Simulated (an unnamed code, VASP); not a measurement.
# Sc3NbO2 in VASP and in the unnamed code

```
Sc Nb O
1.0
     6.09617    0.00000    0.00000
    -3.04808    5.27944    0.00000
     0.00000    0.00000    2.77528
Sc Nb O
3 1 2
Direct
  0.50000 0.50000 0.50000
  0.50000 0.00000 0.50000
  0.00000 0.50000 0.50000
  0.00000 0.00000 0.00000
  0.66667 0.33333 0.00000
  0.33333 0.66667 0.00000
```

Change from the starting cell: species swapped into the LaNi2Rh3 type (P6/mmm, No. 191).

Alike in both runs: task relaxation of cell and atoms; functional PBE; k mesh 6 × 6 × 14; occupations gaussian, width 0.1 eV; no spin polarisation.

|  | VASP | unnamed code |
| --- | --- | --- |
| version | VASP 6.6.1 | unnamed code |
| potentials or method | VASP PAW PBE potentials, release 64 (Sc_sv, Nb_sv, O) | scalar-relativistic, plane waves, PAW |
| plane-wave cutoff (eV) | 600 | 420 |
| valence electrons in the cell | 58 | 58 |

```tsv
	VASP	unnamed code	unnamed code less VASP
gap on the k mesh at the Fermi level, each at its own relaxed structure (eV)	none	none	-
relaxed volume (Å³/atom)	14.94	14.89	-0.042
relaxed length of the cell vector where the two differ most in proportion (Å)	2.770	2.767	-0.0029
```

A gap of «none» marks a metal or a gap that the smearing closes.

How long it took:

- unnamed code: 56 s of wall time on 1 thread of an Intel Xeon at 2.7 GHz, started by `dft run input.yaml --threads 1 --pin off --max-ram 2560MiB --backend cpu --events-out ev --progress --plain --runs-dir out`.

Each run was timed once on a host shared with other jobs, which can slow it. The unnamed code's time covers its whole relaxation, of 4 steps. The unnamed code was a development build.
